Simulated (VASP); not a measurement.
# MoS2 in VASP: single point with r2SCAN

Aim: the single point of MoS2 with r2SCAN.

Everything below comes from runs of VASP 6.6.1. Logs are shortened: lines on timing, memory, paths and dates and some standing lists are left out, and cuts for length are marked.

### Step 1. The cell of the first run

The cell holds a slab with vacuum, 3 atoms: a = 3.183 Å, b = 3.183 Å, c = 15.617 Å, α = 90.00°, β = 90.00°, γ = 120.00°.

### Step 2. Single point, r2SCAN

Input file POSCAR:

```
MoS2
1.0
    3.1833693518      0.0000000000      0.0000000000
   -1.5916846759      2.7568787283      0.0000000000
    0.0000000000      0.0000000000     15.6168418283
S Mo
2 1
Direct
    0.3333333333      0.6666666667      0.9005903415
    0.3333333333      0.6666666667      0.0994096585
    0.0000000000      0.0000000000      0.0000000000
```

Input file INCAR.step1:

```
PREC = Accurate
ENCUT = 520
ISMEAR = 0
SIGMA = 0.02
LREAL = False
LASPH = True
NELM = 60
NBANDS = 20
GGA = PE
ALGO = Normal
EDIFF = 1E-4
LWAVE = True
LCHARG = False
```

Input file INCAR.step2:

```
PREC = Accurate
ENCUT = 520
EDIFF = 1E-6
ISMEAR = 0
SIGMA = 0.02
LREAL = False
LASPH = True
NELM = 60
ALGO = Normal
ISIF = 2
LWAVE = False
LCHARG = False
METAGGA = R2SCAN
LMIXTAU = True
NBANDS = 20
ISTART = 1
```

Input file KPOINTS:

```
regular mesh
0
Gamma
  12 12 2
```

Potentials or basis: VASP PAW PBE potentials, release 64 (S, Mo_sv).

Command:

```bash
> cat potpaw_PBE.64/S/POTCAR potpaw_PBE.64/Mo_sv/POTCAR > POTCAR
> cp INCAR.step1 INCAR
> mpirun -np 1 vasp_std > vasp.out
> cp INCAR.step2 INCAR
> mpirun -np 1 vasp_std > vasp.out
```

OUTCAR:

```text
PREC = Accurate
   ENCUT = 520
   EDIFF = 1E-6
   ISMEAR = 0
   LREAL = False
   LASPH = True
   NELM = 60
   ISIF = 2
   METAGGA = R2SCAN
   ISTART = 1

 ion  position               nearest neighbor table
   1  0.333  0.667  0.901-   3 2.41   3 2.41   3 2.41
   2  0.333  0.667  0.099-   3 2.41   3 2.41   3 2.41
   3  0.000  0.000  0.000-   1 2.41   2 2.41   1 2.41   2 2.41   1 2.41   2 2.41

  LATTYP: Found a hexagonal cell.
 ALAT       =     3.1833693518
 C/A-ratio  =     4.9057586797

  Lattice vectors:

 A1 = (   3.1833693518,   0.0000000000,   0.0000000000)
 A2 = (  -1.5916846759,   2.7568787283,   0.0000000000)
 A3 = (   0.0000000000,   0.0000000000,  15.6168418283)

Analysis of symmetry for initial positions (statically):
=====================================================================
 Subroutine PRICEL returns:
 Original cell was already a primitive cell.

 Routine SETGRP: Setting up the symmetry group for a
 hexagonal supercell.

 Subroutine GETGRP returns: Found 12 space group operations
 (whereof 12 operations were pure point group operations)
 out of a pool of 24 trial point group operations.

The static configuration has the point symmetry D_3h.

Analysis of symmetry for dynamics (positions and initial velocities):
=====================================================================
 Subroutine PRICEL returns:
 Original cell was already a primitive cell.

 Routine SETGRP: Setting up the symmetry group for a
 hexagonal supercell.

 Subroutine GETGRP returns: Found 12 space group operations
 (whereof 12 operations were pure point group operations)
 out of a pool of 24 trial point group operations.

The dynamic configuration has the point symmetry D_3h.

 Subroutine INISYM returns: Found 12 space group operations
 (whereof 12 operations are pure point group operations),
 and found     1 'primitive' translations

----------------------------------------------------------------------------------------

                                     Primitive cell

  volume of cell :     137.0560

  direct lattice vectors                    reciprocal lattice vectors
     3.183369352  0.000000000  0.000000000     0.314132571  0.181364525  0.000000000
    -1.591684676  2.756878728  0.000000000     0.000000000  0.362729049  0.000000000
     0.000000000  0.000000000 15.616841828     0.000000000  0.000000000  0.064033433
[... 78 lines left out ...]
   ISTART =      1    job   : 0-new  1-cont  2-samecut
   ICHARG =      0    charge: 1-file 2-atom 10-const
   ISPIN  =      1    spin polarized calculation?
   LNONCOLLINEAR =      F non collinear calculations
   LSORBIT =      F    spin-orbit coupling
   LASPH  =      T    aspherical Exc in radial PAW
   ENCUT  =  520.0 eV  38.22 Ry    6.18 a.u.   5.92  5.92 29.04*2*pi/ulx,y,z
   NELM   =     60;   NELMIN=  2; NELMDL=  0     # of ELM steps
   EDIFF  = 0.1E-05   stopping-criterion for ELM
   LREAL  =      F    real-space projection
   EDIFFG = 0.1E-04   stopping-criterion for IOM
   NSW    =      0    number of steps for IOM
   IBRION =     -1    ionic relax: 0-MD 1-quasi-New 2-CG
   NFREE  =      0    steps in history (QN), initial steepest desc. (CG)
   ISIF   =      2    stress and relaxation
   ISYM   =      2    0-nonsym 1-usesym 2-fastsym
   POTIM  = 0.5000    time-step for ionic-motion
   TEBEG  =    0.0;   TEEND  =   0.0 temperature during run
   PSTRESS=    0.0 pullay stress
   NELECT =      26.0000    total number of electrons
   NUPDOWN=      -1.0000    fix difference up-down
   EMIN   =  10.00;   EMAX   =-10.00  energy-range for DOS
   EFERMI =   0.00;   METHOD = LEGACY
   ISMEAR =     0;   SIGMA  =   0.02  broadening in eV -4-tet -1-fermi 0-gaus
   EFERMI_NEDOS =   21; number of points for ismear=-14 and -15
   IALGO  =     38    algorithm
   IMIX   =      4    mixing-type and parameters
     AMIX     =   0.40;   BMIX     =  1.00
     AMIX_MAG =   1.60;   BMIX_MAG =  1.00
  volume/ion in A,a.u.               =      45.69       308.30
  Fermi-wavevector in a.u.,A,eV,Ry     =   0.940661  1.777592 12.039031  0.884844
  Thomas-Fermi vector in A             =   2.068095
   LORBIT       =      0    0 simple, 1 ext, 2 COOP (PROOUT), +10 PAW based schemes
   METAGGA = R2SCAN    functional components
   LHFCALC =     F    Hartree Fock is set to
   AEXX    =    0.0000 exact exchange contribution
   IVDW    =     0    specifies the selected vdW correction
   LEPSILON=     F    determine dielectric tensor
   LRPA    =     F    only Hartree local field effects (RPA)
 non-spin polarized calculation
 Gauss-broadening in eV      SIGMA  =   0.02
  energy-cutoff  :      520.00
  volume of cell :      137.06
 maximum number of plane-waves:      3720
 NGX is ok and might be reduce to    24
   NGX = 11   NGY = 11   NGZ = 59

 number of electron      26.0000000 magnetization

 Free energy of the ion-electron system (eV)
  ---------------------------------------------------
  ext. energy  EPLUGINS =         0.00000000
  ---------------------------------------------------
  free energy    TOTEN  =       -45.00128046 eV

  energy without entropy =      -45.00128046  energy(sigma->0) =      -45.00128046

 E-fermi :  -0.9804     XC(G=0):  -4.9276

 val. band max:       -1.0692936242   @ k =   0.0000   0.0000   0.5000
 cond. band min:       0.6236830464   @ k =   0.3333   0.3333   0.5000
 fundamental gap:      1.6929766706
 Fermi energy:        -0.9803795237

 k-point     1 :       0.0000    0.0000    0.0000
  band No.  band energies     occupation
      1     -63.9310      2.00000
      2     -37.3433      2.00000
      3     -37.1345      2.00000
      4     -37.1345      2.00000
      5     -15.9069      2.00000
      6     -14.5044      2.00000
[... 541 lines left out ...]
     19       6.9163      0.00000
     20       7.3521      0.00000

 [... further k-points ...]
[... 5 lines left out ...]
  --------------------------------------------------------------------------------------
  -------------------------------------------------------------------------------------
  Total        0.0311031      0.0311031     -0.0053311      0.0000000      0.0000000      0.0000000
  in kB        0.3635932      0.3635932     -0.0623200      0.0000000      0.0000000      0.0000000
  external PRESSURE =       0.2216221 kB  Pullay stress =       0.0000000 kB

 VOLUME and BASIS-vectors are now :
 -----------------------------------------------------------------------------
  energy-cutoff  :      520.00
  volume of cell :      137.06
      direct lattice vectors                 reciprocal lattice vectors
     3.183369352  0.000000000  0.000000000     0.314132571  0.181364525  0.000000000
    -1.591684676  2.756878728  0.000000000     0.000000000  0.362729049  0.000000000
     0.000000000  0.000000000 15.616841828     0.000000000  0.000000000  0.064033433

 POSITION                                       TOTAL-FORCE (eV/Angst)
 -----------------------------------------------------------------------------------
     -0.00000      1.83792     14.06438         0.000000     -0.000000     -0.004936
     -0.00000      1.83792      1.55246         0.000000     -0.000000      0.004936
      0.00000      0.00000      0.00000        -0.000000      0.000000      0.000000
 -----------------------------------------------------------------------------------
    total drift:                               -0.000000      0.000000     -0.000000

  FREE ENERGIE OF THE ION-ELECTRON SYSTEM (eV)
  ---------------------------------------------------
  free  energy   TOTEN  =       -45.0012804616 eV

  energy  without entropy=      -45.0012804616  energy(sigma->0) =      -45.00128046
```

OUTCAR.step1:

```text
PREC = Accurate
   ENCUT = 520
   ISMEAR = 0
   LREAL = False
   LASPH = True
[... 778 lines left out ...]
     -0.00000      1.83792     14.06438         0.000000      0.000000     -0.188465
     -0.00000      1.83792      1.55246         0.000000     -0.000000      0.188465
      0.00000      0.00000      0.00000        -0.000000      0.000000      0.000000
 -----------------------------------------------------------------------------------
    total drift:                                0.000000     -0.000000     -0.000000

  FREE ENERGIE OF THE ION-ELECTRON SYSTEM (eV)
  ---------------------------------------------------
  free  energy   TOTEN  =       -21.8507663884 eV

  energy  without entropy=      -21.8507663884  energy(sigma->0) =      -21.85076639
```

OSZICAR.step1:

```text
N       E                     dE             d eps       ncg     rms          rms(c)
DAV:   1     0.161775453112E+03    0.16178E+03   -0.12448E+04  1888   0.109E+03
DAV:   2    -0.131171172668E+02   -0.17489E+03   -0.17051E+03  2052   0.259E+02
DAV:   3    -0.231866701727E+02   -0.10070E+02   -0.99760E+01  1936   0.547E+01
DAV:   4    -0.233623572726E+02   -0.17569E+00   -0.17552E+00  2004   0.769E+00
DAV:   5    -0.233661461031E+02   -0.37888E-02   -0.37886E-02  1944   0.109E+00    0.239E+01
DAV:   6    -0.222561899408E+02    0.11100E+01   -0.11511E+01  1656   0.199E+01    0.892E+00
DAV:   7    -0.220471865049E+02    0.20900E+00   -0.53025E+00  1672   0.128E+01    0.595E+00
DAV:   8    -0.218548106323E+02    0.19238E+00   -0.99896E-01  1800   0.592E+00    0.153E+00
DAV:   9    -0.218547133022E+02    0.97330E-04   -0.35587E-02  1932   0.113E+00    0.766E-01
DAV:  10    -0.218514179254E+02    0.32954E-02   -0.14931E-02  1772   0.763E-01    0.136E-01
DAV:  11    -0.218510177689E+02    0.40016E-03   -0.71028E-04  1860   0.176E-01    0.713E-02
DAV:  12    -0.218508940621E+02    0.12371E-03   -0.12319E-04  1376   0.632E-02    0.262E-02
DAV:  13    -0.218506724185E+02    0.22164E-03   -0.25106E-04  1668   0.656E-02    0.489E-02
DAV:  14    -0.218507663884E+02   -0.93970E-04   -0.48856E-05  1132   0.411E-02
   1 F= -.21850766E+02 E0= -.21850766E+02  d E =-.908960E-80
```

It took 3.7 min on 1 thread of Intel Xeon Platinum 8559C (Emerald Rapids), shared host; peak memory 0.32 GiB.

What came out:

```
Free energy            : -45.0013 eV
Largest force          : 0.005 eV/Å
Band gap on the k mesh : 1.69 eV, indirect (least direct gap 1.77 eV)
```

Forces in eV/Å, atoms in the order of the input:
```
S    0.000  0.000 -0.005
S    0.000  0.000  0.005
Mo   0.000  0.000  0.000
```

Levels at points of the mesh, in eV from the valence-band top:
| k point | band 10 | band 11 | band 12 | band 13 | band 14 | band 15 | band 16 | band 17 |
| --- | --- | --- | --- | --- | --- | --- | --- | --- |
| (0.00, 0.00, 0.00) | -1.91 | -1.71 | -1.71 | 0.00 | 2.89 | 2.89 | 3.15 | 3.15 |
| (0.50, 0.00, 0.00) | -3.43 | -2.04 | -1.17 | -0.70 | 2.33 | 2.86 | 4.16 | 4.53 |
| (0.00, 0.00, 0.50) | -1.91 | -1.71 | -1.71 | 0.00 | 2.89 | 2.89 | 3.15 | 3.15 |
| (0.50, 0.00, 0.50) | -3.43 | -2.04 | -1.17 | -0.70 | 2.33 | 2.86 | 4.16 | 4.53 |

Caveat: the PAW data sets were made with another functional, which shifts forces and pressure a little.
